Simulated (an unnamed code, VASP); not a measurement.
## One calculation of YAl3N4, two programs

```xyz
8
Lattice="3.0716 -4.2870 0.0000 3.0716 4.2870 0.0000 0.0000 0.0000 3.0828" Properties=species:S:1:pos:R:3 pbc="T T T"
Y     0.0000    0.0000    0.0000
Al    1.5358    2.1435    1.5414
Al    1.5358   -2.1435    1.5414
Al    3.0716    0.0000    0.0000
N     3.0716   -2.0127    0.0000
N     4.4554    0.0000    1.5414
N     1.6879    0.0000    1.5414
N     3.0716    2.0127    0.0000
```

Alike in both runs: functional PBE; k mesh 6 × 6 × 10; occupations gaussian, width 0.02 eV; no spin polarisation.

The unnamed code relaxed the structure, and its values are those at the end. VASP's run is a single point on that final structure, the one shown.

|  | VASP | unnamed code |
| --- | --- | --- |
| version | VASP 6.6.1 | unnamed code |
| potentials or method | VASP PAW PBE potentials, release 64 (Y_sv, Al, N) | scalar-relativistic, plane waves, PAW |
| plane-wave cutoff (eV) | 520 | 420 |
| valence electrons in the cell | 40 | 40 |

The unnamed code gave:

* gap on the k mesh at the Fermi level (eV): 1.76
* least direct gap on the mesh (eV): 1.76
* pressure (GPa): 0.0

Q: Estimate VASP's values.

A: gap on the k mesh at the Fermi level (eV): 1.76; least direct gap on the mesh (eV): 1.76; pressure (GPa): -0.3.

The functional is the same, so the differences come from potentials, cutoffs and numerics.

Cost of the runs:

|  | unnamed code | VASP |
| --- | --- | --- |
| wall time | 23 s | not given |
| run on | 1 thread | 1 core |
| processor | Intel Xeon Platinum 8259CL (Skylake/Cascade Lake) | Intel Xeon 6975P-C (Granite Rapids) |
| launch command | `dft run input.yaml --threads 1 --pin off --max-ram 2560MiB --backend cpu --events-out ev --progress --plain --runs-dir out` | `mpirun -np 1 vasp_std > vasp.out` |

Each time is that of a single run on a host shared with other jobs, which can slow it. The unnamed code's time covers its whole relaxation, of 2 steps. The unnamed code was a development build.
